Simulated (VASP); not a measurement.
## Cs3LuO3: single point with PBE

Cs3LuO3:

```
CELL_PARAMETERS angstrom
3.48249 2.01062 4.57553
-3.48249 2.01062 4.57553
0.00000 -4.02124 4.57553
ATOMIC_POSITIONS crystal
Cs 0.50000 0.50000 0.50000
Cs 0.27386 0.27386 0.27386
Cs 0.72614 0.72614 0.72614
Lu 0.00000 0.00000 0.00000
O 0.00000 0.00000 0.50000
O 0.50000 0.00000 0.00000
O 0.00000 0.50000 0.00000
```

The cell was generated, and may not be a known phase.

```yaml
Program: VASP 6.6.1
Task: single point
Functional: PBE
Potentials_or_basis: VASP PAW PBE potentials, release 64 (Cs_sv, Lu, O)
Cutoff: 600 eV
k_mesh: 2 × 2 × 2
Occupations: gaussian, width 0.15 eV
Spin: no spin polarisation
```

- Pressure: 0.4 GPa
- Largest force: 0.160 eV/Å
- Band gap on the k mesh: 0.45 eV (least direct gap 0.59 eV)

Forces in eV/Å, atoms in the order of the input:
```
Cs   0.000  0.000  0.000
Cs   0.000  0.000  0.160
Cs   0.000  0.000 -0.160
Lu   0.000  0.000  0.000
O    0.000  0.000  0.000
O    0.000  0.000  0.000
O    0.000  0.000  0.000
```

Stress tensor (GPa, compression positive):
```
0.49 0.00 0.00
0.00 0.49 0.00
0.00 0.00 0.34
```

Levels at points of the mesh, in eV from the valence-band top:
| k point | band 33 | band 34 | band 35 | band 36 | band 37 | band 38 |
| --- | --- | --- | --- | --- | --- | --- |
| (0.00, 0.00, 0.00) | -0.34 | -0.15 | -0.15 | 0.45 | 1.44 | 1.44 |
| (0.50, 0.00, 0.00) | -0.40 | -0.37 | -0.23 | 0.71 | 1.64 | 1.82 |
| (0.50, 0.50, 0.00) | -0.25 | -0.02 | 0.00 | 0.96 | 1.58 | 1.88 |
| (0.50, 0.50, 0.50) | -0.34 | -0.34 | -0.03 | 1.69 | 1.97 | 1.97 |

Wall time 77 s on 1 thread of Intel Xeon 8481C, on a shared host, peak memory 0.37 GiB.

Caveat: the k points lie up to 0.57 Å⁻¹ apart; semilocal functionals underestimate gaps, and a narrow one can read as zero; spin-orbit coupling is left out, which moves the levels of the heavy elements. A k mesh can miss the band edges.
